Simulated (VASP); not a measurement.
# CsZnI3 (Pm-3m) in VASP: settings compared, part 2 of 2

VASP 6.6.1. Earlier steps stand in the parts before.

### Step 4. Single point, r2SCAN (40.58 Å³/atom)

This run uses another cell than the first one, of 40.58 Å³/atom.

The input, POSCAR:

```
CsZnI3
1.0
    5.8760212836      0.0000000000      0.0000000000
    0.0000000000      5.8760212836      0.0000000000
    0.0000000000      0.0000000000      5.8760212836
Cs Zn I
1 1 3
Direct
    0.0000000000      0.0000000000      0.0000000000
    0.5000000000      0.5000000000      0.5000000000
    0.5000000000      0.5000000000      0.0000000000
    0.5000000000      0.0000000000      0.5000000000
    0.0000000000      0.5000000000      0.5000000000
```

The input, INCAR.step1:

```
ALGO = Normal
EDIFF = 1E-5
ENCUT = 550
GGA = PE
GGA_COMPAT = F
ISMEAR = -1
LASPH = T
LCHARG = F
LREAL = F
LWAVE = T
NBANDS = 29
NELM = 120
PREC = Accurate
SIGMA = 0.02
```

The input, INCAR.step2:

```
ALGO = Normal
EDIFF = 1E-6
ENCUT = 550
GGA_COMPAT = F
ISIF = 2
ISMEAR = -1
ISTART = 1
LASPH = T
LCHARG = F
LMIXTAU = T
LREAL = F
LWAVE = F
METAGGA = R2SCAN
NBANDS = 29
NELM = 120
PREC = Accurate
SIGMA = 0.02
```

The input, KPOINTS:

```
k-points
0
Gamma
  4 4 4
```

On the command line:

```
> cat potpaw_PBE.64/Cs_sv/POTCAR potpaw_PBE.64/Zn/POTCAR potpaw_PBE.64/I/POTCAR > POTCAR
> cp INCAR.step1 INCAR
> mpirun -np 1 vasp_std > vasp.out
> cp INCAR.step2 INCAR
> mpirun -np 1 vasp_std > vasp.out
```

It took 3.2 min on 1 thread of Intel Xeon 8481C, shared host; peak memory 0.4 GiB.

The run converged. Its results:

```yaml
Free_energy: -112.6274 eV
Pressure: -1.2 GPa
Band_gap_on_the_k_mesh: zero (bands 21 and 22 overlap by 0.40 eV)
```

Levels at points of the mesh, in eV from the Fermi level:
| k point | band 18 | band 19 | band 20 | band 21 | band 22 | band 23 | band 24 | band 25 |
| --- | --- | --- | --- | --- | --- | --- | --- | --- |
| (0.00, 0.00, 0.00) | -0.85 | -0.61 | -0.44 | -0.44 | -0.44 | 4.72 | 5.01 | 5.01 |
| (0.50, 0.00, 0.00) | -1.11 | -1.10 | -0.69 | -0.69 | 2.28 | 5.24 | 6.33 | 6.38 |
| (0.50, 0.50, 0.00) | -1.20 | -1.20 | -0.47 | -0.06 | 3.62 | 5.06 | 5.06 | 6.59 |
| (0.50, 0.50, 0.50) | -0.46 | -0.04 | -0.04 | -0.04 | 4.45 | 4.45 | 4.45 | 5.04 |

Caveat: semilocal functionals underestimate gaps, and a narrow one can read as zero; the PAW data sets were made with another functional, which shifts forces and pressure a little; spin-orbit coupling is left out, which moves the levels of the heavy elements.

### Step 5. Single point, PBE

This run uses another cell than the first one, of 39.40 Å³/atom.

The input, INCAR:

```
  ALGO = Normal
  EDIFF = 1E-6
  ENCUT = 500
  GGA = PE
  GGA_COMPAT = F
  ISIF = 2
  ISMEAR = -1
  LASPH = T
  LCHARG = T
  LELF = T
  LREAL = F
  LVHAR = T
  LWAVE = F
  NBANDS = 29
  NELM = 120
  PREC = Accurate
  SIGMA = 0.02
```

KPOINTS is that of step 4.

Changes to POSCAR since step 4:

```diff
@@ -2,5 +2,5 @@
 1.0
-    5.8760212836      0.0000000000      0.0000000000
-    0.0000000000      5.8760212836      0.0000000000
-    0.0000000000      0.0000000000      5.8760212836
+    5.8185912796      0.0000000000      0.0000000000
+    0.0000000000      5.8185912796      0.0000000000
+    0.0000000000      0.0000000000      5.8185912796
 Cs Zn I
```

Potentials or basis: VASP PAW PBE potentials, release 64 (Cs_sv, Zn, I).

On the command line:

```
> cat potpaw_PBE.64/Cs_sv/POTCAR potpaw_PBE.64/Zn/POTCAR potpaw_PBE.64/I/POTCAR > POTCAR
> mpirun -np 1 vasp_std > vasp.out
```

OUTCAR:

```text
EDIFF = 1E-6
   ENCUT = 500
   GGA = PE
   ISIF = 2
   ISMEAR = -1
   LASPH = T
   LREAL = F
   NELM = 120
   PREC = Accurate

 ion  position               nearest neighbor table
   1  0.000  0.000  0.000-
   2  0.500  0.500  0.500-   3 2.91   4 2.91   5 2.91   3 2.91   4 2.91   5 2.91
   3  0.500  0.500  0.000-   2 2.91   2 2.91
   4  0.500  0.000  0.500-   2 2.91   2 2.91
   5  0.000  0.500  0.500-   2 2.91   2 2.91

  LATTYP: Found a simple cubic cell.
 ALAT       =     5.8185912796

  Lattice vectors:

 A1 = (   5.8185912796,   0.0000000000,   0.0000000000)
 A2 = (   0.0000000000,   5.8185912796,   0.0000000000)
 A3 = (   0.0000000000,   0.0000000000,   5.8185912796)

Analysis of symmetry for initial positions (statically):
=====================================================================
 Subroutine PRICEL returns:
 Original cell was already a primitive cell.

 Routine SETGRP: Setting up the symmetry group for a
 simple cubic supercell.

 Subroutine GETGRP returns: Found 48 space group operations
 (whereof 48 operations were pure point group operations)
 out of a pool of 48 trial point group operations.

The static configuration has the point symmetry O_h .

Analysis of symmetry for dynamics (positions and initial velocities):
=====================================================================
 Subroutine PRICEL returns:
 Original cell was already a primitive cell.

 Routine SETGRP: Setting up the symmetry group for a
 simple cubic supercell.

 Subroutine GETGRP returns: Found 48 space group operations
 (whereof 48 operations were pure point group operations)
 out of a pool of 48 trial point group operations.

The dynamic configuration has the point symmetry O_h .

 Subroutine INISYM returns: Found 48 space group operations
 (whereof 48 operations are pure point group operations),
 and found     1 'primitive' translations

----------------------------------------------------------------------------------------

                                     Primitive cell

  volume of cell :     196.9943

  direct lattice vectors                    reciprocal lattice vectors
     5.818591280  0.000000000  0.000000000     0.171862905  0.000000000  0.000000000
     0.000000000  5.818591280  0.000000000     0.000000000  0.171862905  0.000000000
     0.000000000  0.000000000  5.818591280     0.000000000  0.000000000  0.171862905

  length of vectors
     5.818591280  5.818591280  5.818591280     0.171862905  0.171862905  0.171862905

  position of ions in fractional coordinates (direct lattice)
     0.000000000  0.000000000  0.000000000
     0.500000000  0.500000000  0.500000000
     0.500000000  0.500000000  0.000000000
     0.500000000  0.000000000  0.500000000
     0.000000000  0.500000000  0.500000000

  ion indices of the primitive-cell ions
   primitive index   ion index
                 1           1
                 2           2
                 3           3
                 4           4
                 5           5

----------------------------------------------------------------------------------------

 KPOINTS: k-points

Automatic generation of k-mesh.
 Grid dimensions read from file:
 generate k-points for:    4    4    4

 Generating k-lattice:

  Cartesian coordinates                     Fractional coordinates (reciprocal lattice)
     0.042965726  0.000000000  0.000000000     0.250000000  0.000000000  0.000000000
     0.000000000  0.042965726  0.000000000     0.000000000  0.250000000  0.000000000
     0.000000000  0.000000000  0.042965726     0.000000000  0.000000000  0.250000000

  Length of vectors
     0.042965726  0.042965726  0.042965726

  Shift w.r.t. Gamma in fractional coordinates (k-lattice)
     0.000000000  0.000000000  0.000000000

 Subroutine IBZKPT returns following result:
 ===========================================

 Found     10 irreducible k-points:

 Following reciprocal coordinates:
            Coordinates               Weight
  0.000000  0.000000  0.000000      1.000000
  0.250000  0.000000  0.000000      6.000000
  0.500000  0.000000  0.000000      3.000000
  0.250000  0.250000  0.000000     12.000000
  0.500000  0.250000  0.000000     12.000000
  0.500000  0.500000  0.000000      3.000000
  0.250000  0.250000  0.250000      8.000000
  0.500000  0.250000  0.250000     12.000000
  0.500000  0.500000  0.250000      6.000000
  0.500000  0.500000  0.500000      1.000000
   k-points           NKPTS =     10   k-points in BZ     NKDIM =     10   number of bands    NBANDS=     29
   number of dos      NEDOS =    301   number of ions     NIONS =      5
   total plane-waves  NPLWV =  74088
   dimension x,y,z NGX =    42 NGY =   42 NGZ =   42
   dimension x,y,z NGXF=    84 NGYF=   84 NGZF=   84
   ions per type =               1   1   3
   NGX,Y,Z   is equivalent  to a cutoff of  12.00, 12.00, 12.00 a.u.
   NGXF,Y,Z  is equivalent  to a cutoff of  24.00, 24.00, 24.00 a.u.
 SYSTEM =  unknown system
   PREC   = accura    normal or accurate (medium, high low for compatibility)
   ISTART =      0    job   : 0-new  1-cont  2-samecut
   ICHARG =      2    charge: 1-file 2-atom 10-const
   ISPIN  =      1    spin polarized calculation?
   LNONCOLLINEAR =      F non collinear calculations
   LSORBIT =      F    spin-orbit coupling
   LASPH  =      T    aspherical Exc in radial PAW
   ENCUT  =  500.0 eV  36.75 Ry    6.06 a.u.  10.61 10.61 10.61*2*pi/ulx,y,z
   NELM   =    120;   NELMIN=  2; NELMDL= -5     # of ELM steps
   EDIFF  = 0.1E-05   stopping-criterion for ELM
   LREAL  =      F    real-space projection
   EDIFFG = 0.1E-04   stopping-criterion for IOM
   NSW    =      0    number of steps for IOM
   IBRION =     -1    ionic relax: 0-MD 1-quasi-New 2-CG
   NFREE  =      0    steps in history (QN), initial steepest desc. (CG)
   ISIF   =      2    stress and relaxation
   ISYM   =      2    0-nonsym 1-usesym 2-fastsym
   POTIM  = 0.5000    time-step for ionic-motion
   TEBEG  =    0.0;   TEEND  =   0.0 temperature during run
   PSTRESS=    0.0 pullay stress
   NELECT =      42.0000    total number of electrons
   NUPDOWN=      -1.0000    fix difference up-down
   EMIN   =  10.00;   EMAX   =-10.00  energy-range for DOS
   EFERMI =   0.00;   METHOD = LEGACY
   ISMEAR =    -1;   SIGMA  =   0.02  broadening in eV -4-tet -1-fermi 0-gaus
   EFERMI_NEDOS =   21; number of points for ismear=-14 and -15
   IALGO  =     38    algorithm
   IMIX   =      4    mixing-type and parameters
     AMIX     =   0.40;   BMIX     =  1.00
     AMIX_MAG =   1.60;   BMIX_MAG =  1.00
  volume/ion in A,a.u.               =      39.40       265.88
  Fermi-wavevector in a.u.,A,eV,Ry     =   0.978003  1.848157 13.013828  0.956489
  Thomas-Fermi vector in A             =   2.108744
   LORBIT       =      0    0 simple, 1 ext, 2 COOP (PROOUT), +10 PAW based schemes
   GGA     = PE    functional components
   LHFCALC =     F    Hartree Fock is set to
   AEXX    =    0.0000 exact exchange contribution
   IVDW    =     0    specifies the selected vdW correction
   LEPSILON=     F    determine dielectric tensor
   LRPA    =     F    only Hartree local field effects (RPA)
 non-spin polarized calculation
  energy-cutoff  :      500.00
  volume of cell :      196.99
 maximum number of plane-waves:      5056
   NGX = 21   NGY = 21   NGZ = 21

 number of electron      41.9999945 magnetization

 Free energy of the ion-electron system (eV)
  ---------------------------------------------------
  ext. energy  EPLUGINS =         0.00000000
  ---------------------------------------------------
  free energy    TOTEN  =       -10.82623276 eV

  energy without entropy =      -10.82415906  energy(sigma->0) =      -10.82519591

 E-fermi :   1.7169     XC(G=0):  -8.1666

 val. band max:        1.6818806068   @ k =   0.5000   0.5000   0.5000
 cond. band min:       2.3529437299   @ k =   0.2500   0.0000   0.0000
 fundamental gap:      0.6710631231
 Fermi energy:         1.7169365681

 k-point     1 :       0.0000    0.0000    0.0000
  band No.  band energies     occupation
      1     -18.7529      2.00000
      2     -10.2961      2.00000
      3      -9.4902      2.00000
      4      -9.4902      2.00000
      5      -5.6019      2.00000
      6      -5.6019      2.00000
[... 309 lines left out ...]
     28       7.6757      0.00000
     29       7.6757      0.00000

------------------------ aborting loop because EDIFF is reached ----------------------------------------

  FORCE on cell =-STRESS in cart. coord.  units (eV):
  Direction    XX          YY          ZZ          XY          YZ          ZX
  --------------------------------------------------------------------------------------
  -------------------------------------------------------------------------------------
  Total        0.0921567      0.0921567      0.0921567      0.0000000      0.0000000     -0.0000000
  in kB        0.7495211      0.7495211      0.7495211      0.0000000      0.0000000     -0.0000000
  external PRESSURE =       0.7495211 kB  Pullay stress =       0.0000000 kB

 VOLUME and BASIS-vectors are now :
 -----------------------------------------------------------------------------
  energy-cutoff  :      500.00
  volume of cell :      196.99
      direct lattice vectors                 reciprocal lattice vectors
     5.818591280  0.000000000  0.000000000     0.171862905  0.000000000  0.000000000
     0.000000000  5.818591280  0.000000000     0.000000000  0.171862905  0.000000000
     0.000000000  0.000000000  5.818591280     0.000000000  0.000000000  0.171862905

 POSITION                                       TOTAL-FORCE (eV/Angst)
 -----------------------------------------------------------------------------------
      0.00000      0.00000      0.00000         0.000000      0.000000      0.000000
      2.90930      2.90930      2.90930         0.000000      0.000000      0.000000
      2.90930      2.90930      0.00000         0.000000      0.000000      0.000000
      2.90930      0.00000      2.90930         0.000000      0.000000      0.000000
      0.00000      2.90930      2.90930         0.000000      0.000000      0.000000
 -----------------------------------------------------------------------------------
    total drift:                                0.000000     -0.000000     -0.000000

  FREE ENERGIE OF THE ION-ELECTRON SYSTEM (eV)
  ---------------------------------------------------
  free  energy   TOTEN  =       -10.8262327565 eV

  energy  without entropy=      -10.8241590640  energy(sigma->0) =      -10.82519591
```

OSZICAR:

```text
N       E                     dE             d eps       ncg     rms          rms(c)
DAV:   1     0.281580951093E+03    0.28158E+03   -0.16759E+04   580   0.125E+03
DAV:   2     0.185214822086E+02   -0.26306E+03   -0.25237E+03   690   0.255E+02
DAV:   3    -0.107822575398E+02   -0.29304E+02   -0.29201E+02   684   0.905E+01
DAV:   4    -0.114685618433E+02   -0.68630E+00   -0.68580E+00   713   0.153E+01
DAV:   5    -0.114845259129E+02   -0.15964E-01   -0.15963E-01   759   0.220E+00    0.478E+00
DAV:   6    -0.108892569140E+02    0.59527E+00   -0.12302E+00   705   0.192E+01    0.396E+00
DAV:   7    -0.108239926861E+02    0.65264E-01   -0.58102E-01   682   0.378E+00    0.158E+00
DAV:   8    -0.108253444382E+02   -0.13518E-02   -0.28247E-02   716   0.996E-01    0.541E-01
DAV:   9    -0.108261109867E+02   -0.76655E-03   -0.33188E-03   714   0.507E-01    0.552E-02
DAV:  10    -0.108261495925E+02   -0.38606E-04   -0.44740E-04   677   0.201E-01    0.327E-02
DAV:  11    -0.108262269323E+02   -0.77340E-04   -0.13388E-04   648   0.670E-02    0.111E-02
DAV:  12    -0.108262334435E+02   -0.65111E-05   -0.22450E-05   701   0.454E-02    0.780E-03
DAV:  13    -0.108262327565E+02    0.68697E-06   -0.22437E-06   587   0.161E-02
   1 F= -.10826233E+02 E0= -.10825196E+02  d E =-.207369E-02
```

stdout:

```text
POSCAR found type information on POSCAR CsZnI
 POSCAR found :  3 types and       5 ions
 scaLAPACK will be used
 LDA part: xc-table for (Slater+PW92), standard interpolation
 POSCAR, INCAR and KPOINTS ok, starting setup
 FFT: planning ... GRIDC
 FFT: planning ... GRID_SOFT
 FFT: planning ... GRID
 WAVECAR not read
 entering main loop
```

Run time: 1.8 min. Hardware: 1 thread of Intel Xeon 8481C, shared host; peak memory 0.28 GiB.

What came out:

```
Free energy            : -10.8262 eV
Pressure               : 0.1 GPa
Band gap on the k mesh : zero (bands 21 and 22 overlap by 0.40 eV)
```

Caveat: semilocal functionals underestimate gaps, and a narrow one can read as zero; spin-orbit coupling is left out, which moves the levels of the heavy elements.

### Step 6. Summary

```csv
level,cell,cutoff (eV),gap on the mesh (eV),pressure (GPa)
PBE,"a = 5.933 Å, 5 atoms",500,none,-1.0
PBE,"a = 5.760 Å, 5 atoms",500,none,0.7
r2SCAN,"a = 5.876 Å, 5 atoms",550,none,-1.2
PBE,"a = 5.819 Å, 5 atoms",500,none,0.1
```

Alike in all rows: task single point; potentials or basis VASP PAW PBE potentials, release 64 (Cs_sv, Zn, I); no spin polarisation; k mesh 4 × 4 × 4; smearing fermi-dirac 0.02 eV.

Caveats: semilocal functionals underestimate gaps, and a narrow one can read as zero; spin-orbit coupling is left out, which moves the levels of the heavy elements; the PAW data sets were made with another functional, which shifts forces and pressure a little (at least some runs).

Total energies depend on the potentials used, so only differences within one code and one set of settings carry meaning.

The gap in the log of VASP goes by the Fermi energy; the results here count the filled bands.